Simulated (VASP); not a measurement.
# MgMo (L11 type) (R-3m) in VASP: a series of runs

Runs on MgMo (L11 type). Level: PBEsol. Tasks: relaxation of cell and atoms, single point.

Everything below comes from runs of VASP 6.6.1. Logs are shortened: lines on timing, memory, paths and dates and some standing lists are left out, and cuts for length are marked.

## (1) The cell of the first run

The structure is trigonal, space group R-3m (No. 166). The conventional cell has a = 2.928 Å, b = 2.928 Å, c = 14.345 Å, α = 90.00°, β = 90.00°, γ = 120.00°. Within 3.9 Å of Mg (site symmetry -3m) lie 6 Mg at 2.93 Å and 6 Mo at 2.93 Å. Mo (site symmetry -3m) has 6 Mo at 2.93 Å and 6 Mg at 2.93 Å within 3.9 Å.

## (2) Relaxation of cell and atoms, PBEsol

Input file INCAR:

```
ALGO = Normal
EDIFF = 1E-6
EDIFFG = -0.005
ENCUT = 600
GGA = PS
IBRION = 2
ISIF = 3
ISMEAR = -1
LASPH = T
LCHARG = F
LREAL = F
LWAVE = F
NELM = 80
NSW = 100
PREC = Accurate
SIGMA = 0.03
```

Input file KPOINTS:

```
k-points
0
Gamma
  13 13 13
```

Input file POSCAR:

```
MgMo
1.0
    1.4637585839     -0.8451014124      4.7816113741
    0.0000000000      1.6902028249      4.7816113741
   -1.4637585839     -0.8451014124      4.7816113741
Mg Mo
1 1
Direct
    0.0000000000      0.0000000000      0.0000000000
    0.5000000000      0.5000000000      0.5000000000
```

Potentials or basis: VASP PAW PBE potentials, release 64 (Mg, Mo_sv).

On the command line:

```
> cat potpaw_PBE.64/Mg/POTCAR potpaw_PBE.64/Mo_sv/POTCAR > POTCAR
> mpirun -np 1 vasp_std > vasp.out
```

OUTCAR:

```text
EDIFF = 1E-6
   EDIFFG = -0.005
   ENCUT = 600
   GGA = PS
   IBRION = 2
   ISIF = 3
   ISMEAR = -1
   LASPH = T
   LREAL = F
   NELM = 80
   NSW = 100
   PREC = Accurate

 ion  position               nearest neighbor table
   1  0.000  0.000  0.000-   2 2.93   2 2.93   2 2.93   2 2.93   2 2.93   2 2.93
   2  0.500  0.500  0.500-   1 2.93   1 2.93   1 2.93   1 2.93   1 2.93   1 2.93

  LATTYP: Found a trigonal (rhomboedric) cell.
 ALAT       =     5.0715473893
 COS(alpha) =     0.8333950389

  Lattice vectors:

 A1 = (   1.4637585839,  -0.8451014124,   4.7816113741)
 A2 = (   0.0000000000,   1.6902028249,   4.7816113741)
 A3 = (  -1.4637585839,  -0.8451014124,   4.7816113741)

Analysis of symmetry for initial positions (statically):
=====================================================================
 Subroutine PRICEL returns:
 Original cell was already a primitive cell.

 Routine SETGRP: Setting up the symmetry group for a
 trigonal (rhombohedral) supercell.

 Subroutine GETGRP returns: Found 12 space group operations
 (whereof 12 operations were pure point group operations)
 out of a pool of 12 trial point group operations.

The static configuration has the point symmetry D_3d.

Analysis of symmetry for dynamics (positions and initial velocities):
=====================================================================
 Subroutine PRICEL returns:
 Original cell was already a primitive cell.

 Routine SETGRP: Setting up the symmetry group for a
 trigonal (rhombohedral) supercell.

 Subroutine GETGRP returns: Found 12 space group operations
 (whereof 12 operations were pure point group operations)
 out of a pool of 12 trial point group operations.

The dynamic configuration has the point symmetry D_3d.

 Subroutine INISYM returns: Found 12 space group operations
 (whereof 12 operations are pure point group operations),
 and found     1 'primitive' translations

----------------------------------------------------------------------------------------

                                     Primitive cell

  volume of cell :      35.4898

  direct lattice vectors                    reciprocal lattice vectors
     1.463758584 -0.845101412  4.781611374     0.341586383 -0.197214990  0.069711507
     0.000000000  1.690202825  4.781611374     0.000000000  0.394429980  0.069711507
    -1.463758584 -0.845101412  4.781611374    -0.341586383 -0.197214990  0.069711507

  length of vectors
     5.071547389  5.071547389  5.071547389     0.400543011  0.400543011  0.400543011

  position of ions in fractional coordinates (direct lattice)
     0.000000000  0.000000000  0.000000000
     0.500000000  0.500000000  0.500000000

  ion indices of the primitive-cell ions
   primitive index   ion index
                 1           1
                 2           2

----------------------------------------------------------------------------------------

 KPOINTS: k-points

Automatic generation of k-mesh.
 Grid dimensions read from file:
 generate k-points for:   13   13   13

 Generating k-lattice:

  Cartesian coordinates                     Fractional coordinates (reciprocal lattice)
     0.026275876 -0.015170384  0.005362424     0.076923077  0.000000000  0.000000000
     0.000000000  0.030340768  0.005362424     0.000000000  0.076923077  0.000000000
    -0.026275876 -0.015170384  0.005362424     0.000000000  0.000000000  0.076923077

  Length of vectors
     0.030811001  0.030811001  0.030811001

  Shift w.r.t. Gamma in fractional coordinates (k-lattice)
     0.000000000  0.000000000  0.000000000

 Subroutine IBZKPT returns following result:
 ===========================================

 Found    231 irreducible k-points:

 Following reciprocal coordinates:
            Coordinates               Weight
  0.000000  0.000000  0.000000      1.000000
  0.076923  0.000000  0.000000      6.000000
  0.153846  0.000000  0.000000      6.000000
  0.230769  0.000000  0.000000      6.000000
  0.307692  0.000000  0.000000      6.000000
  0.384615  0.000000  0.000000      6.000000
[... 16 lines left out ...]
  0.384615  0.153846  0.000000     12.000000
  0.461538  0.153846  0.000000     12.000000
 [... further k-points ...]
   k-points           NKPTS =    231   k-points in BZ     NKDIM =    231   number of bands    NBANDS=     12
   number of dos      NEDOS =    301   number of ions     NIONS =      2
   total plane-waves  NPLWV =  74088
   dimension x,y,z NGX =    42 NGY =   42 NGZ =   42
   dimension x,y,z NGXF=    84 NGYF=   84 NGZF=   84
   ions per type =               1   1
   NGX,Y,Z   is equivalent  to a cutoff of  13.77, 13.77, 13.77 a.u.
   NGXF,Y,Z  is equivalent  to a cutoff of  27.54, 27.54, 27.54 a.u.
 SYSTEM =  unknown system
   PREC   = accura    normal or accurate (medium, high low for compatibility)
   ISTART =      0    job   : 0-new  1-cont  2-samecut
   ICHARG =      2    charge: 1-file 2-atom 10-const
   ISPIN  =      1    spin polarized calculation?
   LNONCOLLINEAR =      F non collinear calculations
   LSORBIT =      F    spin-orbit coupling
   LASPH  =      T    aspherical Exc in radial PAW
   ENCUT  =  600.0 eV  44.10 Ry    6.64 a.u.  10.13 10.13 10.13*2*pi/ulx,y,z
   NELM   =     80;   NELMIN=  2; NELMDL= -5     # of ELM steps
   EDIFF  = 0.1E-05   stopping-criterion for ELM
   LREAL  =      F    real-space projection
   EDIFFG = -.5E-02   stopping-criterion for IOM
   NSW    =    100    number of steps for IOM
   IBRION =      2    ionic relax: 0-MD 1-quasi-New 2-CG
   NFREE  =      1    steps in history (QN), initial steepest desc. (CG)
   ISIF   =      3    stress and relaxation
   ISYM   =      2    0-nonsym 1-usesym 2-fastsym
   POTIM  = 0.5000    time-step for ionic-motion
   TEBEG  =    0.0;   TEEND  =   0.0 temperature during run
   PSTRESS=    0.0 pullay stress
   NELECT =      16.0000    total number of electrons
   NUPDOWN=      -1.0000    fix difference up-down
   EMIN   =  10.00;   EMAX   =-10.00  energy-range for DOS
   EFERMI =   0.00;   METHOD = LEGACY
   ISMEAR =    -1;   SIGMA  =   0.03  broadening in eV -4-tet -1-fermi 0-gaus
   EFERMI_NEDOS =   21; number of points for ismear=-14 and -15
   IALGO  =     38    algorithm
   IMIX   =      4    mixing-type and parameters
     AMIX     =   0.40;   BMIX     =  1.00
     AMIX_MAG =   1.60;   BMIX_MAG =  1.00
  volume/ion in A,a.u.               =      17.74       119.75
  Fermi-wavevector in a.u.,A,eV,Ry     =   1.255298  2.372170 21.439699  1.575773
  Thomas-Fermi vector in A             =   2.389062
   LORBIT       =      0    0 simple, 1 ext, 2 COOP (PROOUT), +10 PAW based schemes
   GGA     = PS    functional components
   LHFCALC =     F    Hartree Fock is set to
   AEXX    =    0.0000 exact exchange contribution
   IVDW    =     0    specifies the selected vdW correction
   LEPSILON=     F    determine dielectric tensor
   LRPA    =     F    only Hartree local field effects (RPA)
 conjugate gradient relaxation of ions
 non-spin polarized calculation
  energy-cutoff  :      600.00
  volume of cell :       35.49
 maximum number of plane-waves:      1201
 NGX is ok and might be reduce to    42

--------------------------------------- Ionic step        1  -------------------------------------------

 number of electron      16.0000000 magnetization

 Free energy of the ion-electron system (eV)
  ---------------------------------------------------
  ext. energy  EPLUGINS =         0.00000000
  ---------------------------------------------------
  free energy    TOTEN  =       -12.41509320 eV

  energy without entropy =      -12.40870751  energy(sigma->0) =      -12.41190035

------------------------ aborting loop because EDIFF is reached ----------------------------------------

  FORCE on cell =-STRESS in cart. coord.  units (eV):
  Direction    XX          YY          ZZ          XY          YZ          ZX
  --------------------------------------------------------------------------------------
  -------------------------------------------------------------------------------------
  Total       -2.5713707     -2.5713707      0.4598582      0.0000000      0.0000000      0.0000000
  in kB     -116.0837594   -116.0837594     20.7601620      0.0000000      0.0000000      0.0000000
  external PRESSURE =     -70.4691189 kB  Pullay stress =       0.0000000 kB
[... 129 lines left out ...]
  energy  without entropy=      -12.5150922859  energy(sigma->0) =      -12.51843681

--------------------------------------- Ionic step        5  -------------------------------------------

 number of electron      15.9999999 magnetization

 Free energy of the ion-electron system (eV)
  ---------------------------------------------------
  ext. energy  EPLUGINS =         0.00000000
  ---------------------------------------------------
  free energy    TOTEN  =       -12.52204915 eV

  energy without entropy =      -12.51536217  energy(sigma->0) =      -12.51870566

 E-fermi :   7.4674     XC(G=0): -11.3610

 val. band max:        7.4668531906   @ k =  -0.1538  -0.3846   0.0769
 cond. band min:       7.4682806480   @ k =   0.3077   0.3077   0.0000
 fundamental gap:      0.0014274574
 Fermi energy:         7.4674460030

 k-point     1 :       0.0000    0.0000    0.0000
  band No.  band energies     occupation
      1     -53.1153      2.00000
      2     -27.3224      2.00000
      3     -26.6052      2.00000
      4     -26.6052      2.00000
      5       0.0682      2.00000
      6       3.7786      2.00000
      7       6.6369      2.00000
      8       7.2676      1.99745
      9       7.2676      1.99745
     10       9.6562      0.00000
     11       9.6562      0.00000
     12      11.3695      0.00000
[... 331 lines left out ...]
 k-point    24 :       0.4615    0.1538    0.0000
  band No.  band energies     occupation
      1     -52.9694      2.00000
      2     -27.4661      2.00000
      3     -27.1718      2.00000
      4     -26.9416      2.00000
      5       3.8350      2.00000
      6       4.7469      2.00000
      7       5.7178      2.00000
      8       7.1679      1.99991
      9       7.7674      0.00009
     10       9.9175      0.00000
     11      11.8025      0.00000
     12      12.6701      0.00000

 [... further k-points ...]
[... 5 lines left out ...]
  --------------------------------------------------------------------------------------
  -------------------------------------------------------------------------------------
  Total       -0.0083889     -0.0083889      0.0058080     -0.0000000      0.0000000     -0.0000000
  in kB       -0.4006496     -0.4006496      0.2773879     -0.0000000      0.0000000     -0.0000000
  external PRESSURE =      -0.1746371 kB  Pullay stress =       0.0000000 kB
[... 17 lines left out ...]
  FREE ENERGIE OF THE ION-ELECTRON SYSTEM (eV)
  ---------------------------------------------------
  free  energy   TOTEN  =       -12.5220491453 eV

  energy  without entropy=      -12.5153621655  energy(sigma->0) =      -12.51870566

 reached required accuracy - stopping structural energy minimisation
```

Wall time 13 min (1 thread of Intel Xeon Platinum 8259CL at 2.50GHz (Skylake/Cascade Lake), shared host); peak memory 0.39 GiB.

Results:

- Free energy: -12.5220 eV
- Relaxed volume: 16.77 Å³/atom
- Relaxed cell: a = 5.142 Å, b = 5.142 Å, c = 5.142 Å, α = 31.81°, β = 31.81°, γ = 31.81°
- Space group after relaxing (to 0.1 Å): R-3m (No. 166)
- Energy gained by relaxing: 53.5 meV/atom
- Ionic steps: 5
- Pressure after relaxing: 0.0 GPa
- Band gap on the k mesh: zero (bands 8 and 9 overlap by 1.63 eV)

The path:
| step | energy change (eV) | largest force (eV/Å) | pressure (GPa) | volume (Å³) |
| --- | --- | --- | --- | --- |
| 1 | 0.0000 | 0.0000 | -7.05 | 35.49 |
| 2 | -0.0461 | 0.0000 | 9.22 | 31.57 |
| 3 | -0.1021 | 0.0000 | 1.32 | 33.15 |
| 4 | -0.1067 | 0.0000 | -0.36 | 33.64 |
| 5 | -0.1070 | 0.0000 | -0.02 | 33.55 |

Final structure:
```
Mg Mo
1.0
     1.40906   -0.81352    4.87750
     0.00000    1.62705    4.87750
    -1.40906   -0.81352    4.87750
Mg Mo
1 1
Direct
  0.00000 0.00000 0.00000
  0.50000 0.50000 0.50000
```

Caveat: the PAW data sets were made with another functional, which shifts forces and pressure a little.

(Continued in part 2 of 2.)

The gap in the log of VASP goes by the Fermi energy; the results here count the filled bands.